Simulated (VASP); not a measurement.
A run of VASP 6.6.1:

The input INCAR:

```
SYSTEM = BP
PREC = Accurate ; ENCUT = 420
EDIFF = 1E-6 ; ISMEAR = 0
SIGMA = 0.04 ; LREAL = .False.
LASPH = .True. ; NELM = 120
ALGO = Normal ; ISIF = 2
LWAVE = .False. ; LCHARG = .True.
LDIPOL = .True. ; IDIPOL = 3
DIPOL = 0.5 0.5 0.330 ; GGA = PE
LELF = .True. ; LVHAR = .True.
LVACPOTAV = .True. ; NBANDS = 11
GGA_COMPAT = .False. ; NELMDL = -8
```

Contents of KPOINTS:

```
regular mesh
0
Gamma
  12 12 1
  0 0 0
```

File POSCAR:

```
BP
1.0
    3.2273027290      0.0000000000      0.0000000000
   -1.6136513645      2.7949261490      0.0000000000
    0.0000000000      0.0000000000     22.7800000000
B P
1 1
Direct
    0.3333333333      0.6666666667      0.3301535140
    0.6666666667      0.3333333333      0.3303214667
```

Potentials or basis: VASP PAW PBE potentials, release 64 (B, P).

Run with:

```sh
$ cat potpaw_PBE.64/B/POTCAR potpaw_PBE.64/P/POTCAR > POTCAR
$ mpirun -np 1 vasp_std > vasp.out
```

Hardware: 1 thread of Intel(R) Xeon(R) Processor (Emerald Rapids), with other jobs on the host.

Task: How long does it take, and how much memory?

Result: It took 48 s on 1 thread of Intel(R) Xeon(R) Processor (Emerald Rapids), on a shared host, peak memory 0.28 GiB. Counts: scf iterations 23, k points 19.
